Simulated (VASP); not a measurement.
Set up this calculation in VASP 6.6.1, as the native input.

```yaml
Task: single point
Functional: PBE
Potentials_or_basis: VASP PAW PBE potentials, release 64 (Ru_pv, Se, S)
Cutoff: 520 eV
k_mesh: 18 × 18 × 1
Occupations: gaussian, width 0.1 eV
Spin: no spin polarisation
Dipole_correction: yes
Further_INCAR_settings: ALGO = Normal; EDIFF = 1e-06; NBANDS = 20
```

The structure of RuSeS lies in POSCAR:

```
RuSeS
1.0
    3.5594391434      0.0000000000      0.0000000000
   -1.7797195717      3.0825647214      0.0000000000
    0.0000000000      0.0000000000     30.1258444000
Ru Se S
1 1 1
Direct
    0.0000000000      0.0000000000      0.2907400741
    0.6666666667      0.3333333333      0.3438636191
    0.3333333333      0.6666666667      0.2586492774
```

One way to write it, as run:

INCAR

```
SYSTEM = RuSeS
PREC = Accurate ; ENCUT = 520
EDIFF = 1E-6 ; ISMEAR = 0
SIGMA = 0.1 ; LREAL = .False.
LASPH = .True. ; NELM = 80
ALGO = Normal ; ISIF = 2
LWAVE = .False. ; LCHARG = .False.
LDIPOL = .True. ; IDIPOL = 3
DIPOL = 0.5 0.5 0.298 ; GGA = PE
NBANDS = 20
```

KPOINTS

```
Automatic mesh
0
Gamma
  18 18 1
  0 0 0
```

Potentials or basis: VASP PAW PBE potentials, release 64 (Ru_pv, Se, S).

The run is started by

```sh
$ cat potpaw_PBE.64/Ru_pv/POTCAR potpaw_PBE.64/Se/POTCAR potpaw_PBE.64/S/POTCAR > POTCAR
$ mpirun -np 1 vasp_std > vasp.out
```

It gave:

```yaml
Largest_force: 0.066 eV/Å
Band_gap_on_the_k_mesh: zero (band 13 reaches -3.08 eV, above the bottom of band 14 at -3.75 eV)
```

Run time: 13 min on 1 thread of Oxide Virtual Turin-like Processor (shared host), peak memory 0.57 GiB.
